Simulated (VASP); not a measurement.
# B2N (P6/mmm) in VASP: a series of runs, part 2 of 2

VASP 6.6.1.

## (3) Relaxation of cell and atoms, PBE

This run uses another cell than the first one, of 9.66 Å³/atom.

Input file INCAR:

```
PREC     = Accurate       # precision mode
ENCUT    = 600            # plane-wave cutoff, eV
EDIFF    = 1E-7           # SCF threshold, eV
ISMEAR   = 0              # smearing method
SIGMA    = 0.2            # smearing width, eV
LREAL    = False          # projectors in reciprocal space
LASPH    = True           # aspherical terms in the spheres
NELM     = 120            # most SCF steps
ALGO     = Normal         # electronic algorithm
ISIF     = 3              # what is computed and relaxed
LWAVE    = False          # write WAVECAR
LCHARG   = False          # write CHGCAR
GGA      = PE             # functional
IBRION   = 2              # ionic algorithm
NSW      = 36             # ionic steps
EDIFFG   = -0.08          # ionic threshold
GGA_COMPAT= False        
NELMIN   = 4
```

Input file KPOINTS:

```
regular mesh
0
Gamma
  6 6 8
```

Input file POSCAR:

```
B2N
1.0
    3.7287488100      0.0000000000      0.0000000000
   -1.8643744100      3.2291912000      0.0000000000
    0.0000000000      0.0000000000      2.4057583000
B N
2 1
Direct
    0.3333333300      0.6666666700      0.5000000000
    0.6666666700      0.3333333300      0.5000000000
    0.0000000000      0.0000000000      0.0000000000
```

Potentials or basis: VASP PAW PBE potentials, release 64 (B, N).

On the command line:

```sh
$ cat potpaw_PBE.64/B/POTCAR potpaw_PBE.64/N/POTCAR > POTCAR
$ mpirun -np 1 vasp_std > vasp.out
```

OUTCAR:

```text
PREC = Accurate
   ENCUT = 600
   EDIFF = 1E-7
   ISMEAR = 0
   LREAL = False
   LASPH = True
   NELM = 120
   ISIF = 3
   GGA = PE
   IBRION = 2
   NSW = 36
   EDIFFG = -0.08
   NELMIN = 4

 ion  position               nearest neighbor table
   1  0.333  0.667  0.500-   2 2.15   2 2.15   2 2.15
   2  0.667  0.333  0.500-   1 2.15   1 2.15   1 2.15
   3  0.000  0.000  0.000-

  LATTYP: Found a hexagonal cell.
 ALAT       =     3.7287488100
 C/A-ratio  =     0.6451918385

  Lattice vectors:

 A1 = (   3.7287488100,   0.0000000000,   0.0000000000)
 A2 = (  -1.8643744100,   3.2291912000,   0.0000000000)
 A3 = (   0.0000000000,   0.0000000000,   2.4057583000)

Analysis of symmetry for initial positions (statically):
=====================================================================
 Subroutine PRICEL returns:
 Original cell was already a primitive cell.

 Routine SETGRP: Setting up the symmetry group for a
 hexagonal supercell.

 Subroutine GETGRP returns: Found 24 space group operations
 (whereof 24 operations were pure point group operations)
 out of a pool of 24 trial point group operations.

The static configuration has the point symmetry D_6h.

Analysis of symmetry for dynamics (positions and initial velocities):
=====================================================================
 Subroutine PRICEL returns:
 Original cell was already a primitive cell.

 Routine SETGRP: Setting up the symmetry group for a
 hexagonal supercell.

 Subroutine GETGRP returns: Found 24 space group operations
 (whereof 24 operations were pure point group operations)
 out of a pool of 24 trial point group operations.

The dynamic configuration has the point symmetry D_6h.

 Subroutine INISYM returns: Found 24 space group operations
 (whereof 24 operations are pure point group operations),
 and found     1 'primitive' translations

----------------------------------------------------------------------------------------

                                     Primitive cell

  volume of cell :      28.9674

  direct lattice vectors                    reciprocal lattice vectors
     3.728748810  0.000000000  0.000000000     0.268186475  0.154837534  0.000000000
    -1.864374410  3.229191200  0.000000000     0.000000000  0.309675067  0.000000000
     0.000000000  0.000000000  2.405758300     0.000000000  0.000000000  0.415669355

  length of vectors
     3.728748810  3.728748818  2.405758300     0.309675067  0.309675067  0.415669355

  position of ions in fractional coordinates (direct lattice)
     0.333333330  0.666666670  0.500000000
     0.666666670  0.333333330  0.500000000
     0.000000000  0.000000000  0.000000000

  ion indices of the primitive-cell ions
   primitive index   ion index
                 1           1
                 2           2
                 3           3

----------------------------------------------------------------------------------------

 KPOINTS: regular mesh

Automatic generation of k-mesh.
 Grid dimensions read from file:
[... 64 lines left out ...]
   NELM   =    120;   NELMIN=  4; NELMDL= -5     # of ELM steps
   EDIFF  = 0.1E-06   stopping-criterion for ELM
   LREAL  =      F    real-space projection
   EDIFFG = -.8E-01   stopping-criterion for IOM
   NSW    =     36    number of steps for IOM
   IBRION =      2    ionic relax: 0-MD 1-quasi-New 2-CG
   NFREE  =      1    steps in history (QN), initial steepest desc. (CG)
   ISIF   =      3    stress and relaxation
   ISYM   =      2    0-nonsym 1-usesym 2-fastsym
   POTIM  = 0.5000    time-step for ionic-motion
   TEBEG  =    0.0;   TEEND  =   0.0 temperature during run
   PSTRESS=    0.0 pullay stress
   NELECT =      11.0000    total number of electrons
   NUPDOWN=      -1.0000    fix difference up-down
   EMIN   =  10.00;   EMAX   =-10.00  energy-range for DOS
   EFERMI =   0.00;   METHOD = LEGACY
   ISMEAR =     0;   SIGMA  =   0.20  broadening in eV -4-tet -1-fermi 0-gaus
   EFERMI_NEDOS =   21; number of points for ismear=-14 and -15
   IALGO  =     38    algorithm
   IMIX   =      4    mixing-type and parameters
     AMIX     =   0.40;   BMIX     =  1.00
     AMIX_MAG =   1.60;   BMIX_MAG =  1.00
  volume/ion in A,a.u.               =       9.66        65.16
  Fermi-wavevector in a.u.,A,eV,Ry     =   1.185503  2.240276 19.121874  1.405418
  Thomas-Fermi vector in A             =   2.321696
   LORBIT       =      0    0 simple, 1 ext, 2 COOP (PROOUT), +10 PAW based schemes
   GGA     = PE    functional components
   LHFCALC =     F    Hartree Fock is set to
   AEXX    =    0.0000 exact exchange contribution
   IVDW    =     0    specifies the selected vdW correction
   LEPSILON=     F    determine dielectric tensor
   LRPA    =     F    only Hartree local field effects (RPA)
 conjugate gradient relaxation of ions
 non-spin polarized calculation
 Gauss-broadening in eV      SIGMA  =   0.20
  energy-cutoff  :      600.00
  volume of cell :       28.97
 maximum number of plane-waves:       988
 NGX is ok and might be reduce to    30

--------------------------------------- Ionic step        1  -------------------------------------------

 number of electron      11.0000000 magnetization

 Free energy of the ion-electron system (eV)
  ---------------------------------------------------
  ext. energy  EPLUGINS =         0.00000000
  ---------------------------------------------------
  free energy    TOTEN  =       -12.97152377 eV

  energy without entropy =      -12.93682425  energy(sigma->0) =      -12.95417401

------------------------ aborting loop because EDIFF is reached ----------------------------------------

  FORCE on cell =-STRESS in cart. coord.  units (eV):
  Direction    XX          YY          ZZ          XY          YZ          ZX
  --------------------------------------------------------------------------------------
  -------------------------------------------------------------------------------------
  Total       -6.7249334     -6.7249334     -3.5426327      0.0000000      0.0000000     -0.0000000
  in kB     -371.9543894   -371.9543909   -195.9421328      0.0000006      0.0000000     -0.0000000
  external PRESSURE =    -313.2836377 kB  Pullay stress =       0.0000000 kB
[... 92 lines left out ...]
  FREE ENERGIE OF THE ION-ELECTRON SYSTEM (eV)
  ---------------------------------------------------
  free  energy   TOTEN  =       -14.2368878074 eV

  energy  without entropy=      -14.2081254546  energy(sigma->0) =      -14.22250663

[... ionic steps 4 to 10 ...]

--------------------------------------- Ionic step       11  -------------------------------------------

 number of electron      11.0000000 magnetization

------------------------ aborting loop because EDIFF is reached ----------------------------------------
[... 69 lines left out ...]
--------------------------------------- Ionic step       13  -------------------------------------------

 number of electron      10.9999999 magnetization

 Free energy of the ion-electron system (eV)
  ---------------------------------------------------
  ext. energy  EPLUGINS =         0.00000000
  ---------------------------------------------------
  free energy    TOTEN  =       -15.99739520 eV

  energy without entropy =      -15.97043810  energy(sigma->0) =      -15.98391665

 E-fermi :   5.9852     XC(G=0): -12.0427

 val. band max:        5.9599694945   @ k =   0.0000   0.0000   0.1250
 cond. band min:       5.9974546267   @ k =   0.3333   0.1667   0.1250
 fundamental gap:      0.0374851322
 Fermi energy:         5.9852491030

 k-point     1 :       0.0000    0.0000    0.0000
  band No.  band energies     occupation
      1     -11.6960      2.00000
      2       0.3270      2.00000
      3       1.3118      2.00000
      4       4.2462      2.00000
      5       4.2462      2.00000
      6       5.8784      1.55005
      7       5.8784      1.55004
      8      11.5854      0.00000
      9      15.3783      0.00000
[... 265 lines left out ...]
 k-point    24 :       0.3333    0.0000    0.3750
  band No.  band energies     occupation
      1      -8.7137      2.00000
      2      -3.9450      2.00000
      3      -0.5289      2.00000
      4       2.3195      2.00000
      5       3.1598      2.00000
      6       5.7072      1.95072
      7       6.8718      0.00000
      8      10.1317      0.00000
      9      12.1445      0.00000

 [... further k-points ...]

------------------------ aborting loop because EDIFF is reached ----------------------------------------

  FORCE on cell =-STRESS in cart. coord.  units (eV):
  Direction    XX          YY          ZZ          XY          YZ          ZX
  --------------------------------------------------------------------------------------
  -------------------------------------------------------------------------------------
  Total        0.0240186      0.0240186      0.0468031     -0.0000000      0.0000000     -0.0000000
  in kB        1.7305774      1.7305774      3.3722369     -0.0000000      0.0000000     -0.0000000
  external PRESSURE =       2.2777972 kB  Pullay stress =       0.0000000 kB
[... 18 lines left out ...]
  FREE ENERGIE OF THE ION-ELECTRON SYSTEM (eV)
  ---------------------------------------------------
  free  energy   TOTEN  =       -15.9973951958 eV

  energy  without entropy=      -15.9704380975  energy(sigma->0) =      -15.98391665

 reached required accuracy - stopping structural energy minimisation
```

Run time: 1.7 min. Hardware: 1 thread of Intel Xeon (Emerald Rapids), shared host; peak memory 0.15 GiB.

Results:

```
Free energy                           : -15.9974 eV
Relaxed volume                        : 7.41 Å³/atom
Relaxed cell                          : a = 2.947 Å, b = 2.947 Å, c = 2.957 Å, α = 90.00°, β = 90.00°, γ = 120.00°
Space group after relaxing (to 0.1 Å) : P6/mmm (No. 191)
Energy gained by relaxing             : 1008.6 meV/atom
Ionic steps                           : 13
Pressure after relaxing               : 0.2 GPa
Band gap on the k mesh                : zero (an odd number of electrons rules out a gap without spin polarisation)
```

Stress tensor (GPa, compression positive):
```
0.17 0.00 0.00
0.00 0.17 0.00
0.00 0.00 0.34
```

The path:
```csv
step,energy change (eV),largest force (eV/Å),pressure (GPa),volume (Å³)
1,0.0000,0.0000,-31.33,28.97
2,-1.2123,0.0000,-5.69,21.73
3,-1.2654,0.0000,4.99,20.56
4,-1.9245,0.0000,17.01,19.62
5,-0.4531,0.0000,136.91,15.94
6,-2.4420,0.0000,39.09,18.50
7,-2.4399,0.0000,45.33,18.25
8,-2.6485,0.0000,39.60,18.79
9,-2.7138,0.0000,33.69,19.75
10,-2.7292,0.0000,34.84,19.53
11,-2.9165,0.0000,19.58,20.53
12,-3.0243,0.0000,2.14,22.04
13,-3.0259,0.0000,0.23,22.24
```

Final structure:
```xyz
3
Lattice="2.9466 0.0000 0.0000 -1.4733 2.5518 0.0000 0.0000 0.0000 2.9573" Properties=species:S:1:pos:R:3 pbc="T T T"
B     0.0000    1.7012    1.4787
B     1.4733    0.8506    1.4787
N     0.0000    0.0000    0.0000
```

Levels at points of the mesh, in eV from the Fermi level:
```
           k point  band 2  band 3  band 4  band 5  band 6  band 7  band 8  band 9
(0.00, 0.00, 0.00)   -5.66   -4.67   -1.74   -1.74   -0.11   -0.11    5.60    9.39
(0.50, 0.00, 0.00)  -10.56   -5.02   -4.05   -1.96    1.37    2.45    2.50    6.11
(0.00, 0.00, 0.50)  -12.45   -0.83   -0.83    0.50    0.50    0.99    2.07    9.03
(0.50, 0.00, 0.50)   -8.93   -7.40   -6.87   -2.19   -1.75    1.33    3.00    7.03
```

Caveat: the volume moved by over 15 % at a fixed basis, so the end points are rough; an odd number of electrons without spin polarisation forces a metal; a magnetic or distorted state may lie lower.

The gap in the log of VASP goes by the Fermi energy; the results here count the filled bands.